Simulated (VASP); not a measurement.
Here is a VASP 6.6.1 calculation.

The input INCAR:

```
PREC = Accurate ; ENCUT = 400
EDIFF = 1E-6 ; ISMEAR = 0
SIGMA = 0.05 ; LREAL = False
LASPH = True ; NELM = 120
ALGO = Normal ; ISIF = 2
LWAVE = False ; LCHARG = True
LDIPOL = True ; IDIPOL = 3
DIPOL = 0.5 0.5 0.277 ; GGA = PE
IVDW = 12 ; LELF = True
LVHAR = True ; LVACPOTAV = True
NBANDS = 64 ; GGA_COMPAT = False
NELMDL = -8
```

File KPOINTS:

```
regular mesh
0
Gamma
  6 6 1
```

The input POSCAR:

```
WS2
1.0
    6.3191978095      0.0000000000      0.0000000000
   -3.1595989048      5.4725858346      0.0000000000
    0.0000000000      0.0000000000     20.1518824825
W S
4 8
Direct
    0.0000000000      0.0000000000      0.2766957998
    0.0000000000      0.5000000000      0.2766957998
    0.5000000000      0.0000000000      0.2766957998
    0.5000000000      0.5000000000      0.2766957998
    0.1666666667      0.3333333333      0.3548989772
    0.1666666667      0.8333333333      0.3548989772
    0.6666666667      0.3333333333      0.3548989772
    0.6666666667      0.8333333333      0.3548989772
    0.1666666667      0.3333333333      0.1984926224
    0.1666666667      0.8333333333      0.1984926224
    0.6666666667      0.3333333333      0.1984926224
    0.6666666667      0.8333333333      0.1984926224
```

Potentials or basis: VASP PAW PBE potentials, release 64 (W_sv, S).

Run with:

```console
$ cat potpaw_PBE.64/W_sv/POTCAR potpaw_PBE.64/S/POTCAR > POTCAR
$ mpirun -np 1 vasp_std > vasp.out
```

Estimate the band gap on the k mesh.

1.92 eV.

Estimate the dispersion energy per atom.

-0.310 eV.

Predict the largest force.

0.006 eV/Å.

Forces on the atoms (eV/Å):
```
W    0.000  0.000  0.000
W    0.000  0.000  0.000
W    0.000  0.000  0.000
W    0.000  0.000  0.000
S    0.000  0.000  0.006
S    0.000  0.000  0.006
S    0.000  0.000  0.006
S    0.000  0.000  0.006
S    0.000  0.000 -0.006
S    0.000  0.000 -0.006
S    0.000  0.000 -0.006
S    0.000  0.000 -0.006
```

Caveat: spin-orbit coupling is left out, which moves the levels of the heavy elements.

Time and hardware: the PBE+D3(BJ) single point behind this (12 atoms in its input) took 14 min of wall time on one MPI rank of virtual AMD Turin. The host was shared with other jobs.
